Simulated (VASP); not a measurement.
Input of a VASP 6.6.1 run:

File INCAR:

```
PREC     = Accurate       # precision mode
ENCUT    = 520            # plane-wave cutoff, eV
EDIFF    = 1E-6           # SCF threshold, eV
ISMEAR   = -1             # smearing method
SIGMA    = 0.1            # smearing width, eV
LREAL    = F              # projectors in reciprocal space
LASPH    = T              # aspherical terms in the spheres
NELM     = 150            # most SCF steps
ALGO     = Normal         # electronic algorithm
ISIF     = 2              # what is computed and relaxed
LWAVE    = F              # write WAVECAR
LCHARG   = T              # write CHGCAR
LMAXMIX  = 4              # l up to which the mixer works
LDAU     = T              # DFT+U
LDAUTYPE = 2            
LDAUL    = 2 -1 -1        # shell
LDAUU    = 3 0 0          # U, eV
LDAUJ    = 0 0 0        
LDAUPRINT= 1            
GGA      = CA             # functional
LELF     = T              # ELF
LVHAR    = T            
NBANDS   = 42             # bands
```

File KPOINTS:

```
Automatic mesh
0
Gamma
  4 4 4
```

File POSCAR:

```
Co3Sn2Se2
1.0
    2.7537980000      4.7697130000      0.0000000000
   -2.7537980000      4.7697130000      0.0000000000
    0.0000000000     -3.1798050000      4.4984760000
Co Se Sn
3 2 2
Direct
    0.0000000000      0.0000000000      0.5000000000
    0.5000000000      0.0000000000      0.5000000000
    0.0000000000      0.5000000000      0.5000000000
    0.2830000000      0.2830000000      0.8490000000
    0.7170000000      0.7170000000      0.1510000000
    0.5000000000      0.5000000000      0.5000000000
    0.0000000000      0.0000000000      0.0000000000
```

Potentials or basis: VASP PAW LDA potentials, release 64 (Co, Se, Sn_d).

Launch:

```sh
$ cat potpaw_LDA.64/Co/POTCAR potpaw_LDA.64/Se/POTCAR potpaw_LDA.64/Sn_d/POTCAR > POTCAR
$ mpirun -np 1 vasp_std > vasp.out
```

Task: Estimate the band gap on the k mesh.

Result: Zero (an odd number of electrons rules out a gap without spin polarisation).

Task: Estimate the pressure.

Result: -8.7 GPa.

Forces on the atoms (eV/Å):
```
Co   0.000  0.000  0.000
Co   0.000  0.000  0.000
Co   0.000  0.000  0.000
Se   0.000  0.000  0.128
Se   0.000  0.000 -0.128
Sn   0.000  0.000  0.000
Sn   0.000  0.000  0.000
```

Caveat: the cell stands under tension; spin-orbit coupling is left out, which moves the levels of the heavy elements; the run has no spin polarisation; U without spin polarisation on a metal has little footing. Spin polarisation is off, so any magnetic state and its effect on volume and gap are missing.

The LDA+U single point behind this (7 atoms in its input) took 2.6 min of wall time on one MPI rank of Intel Xeon 8259CL. The host was shared with other jobs.
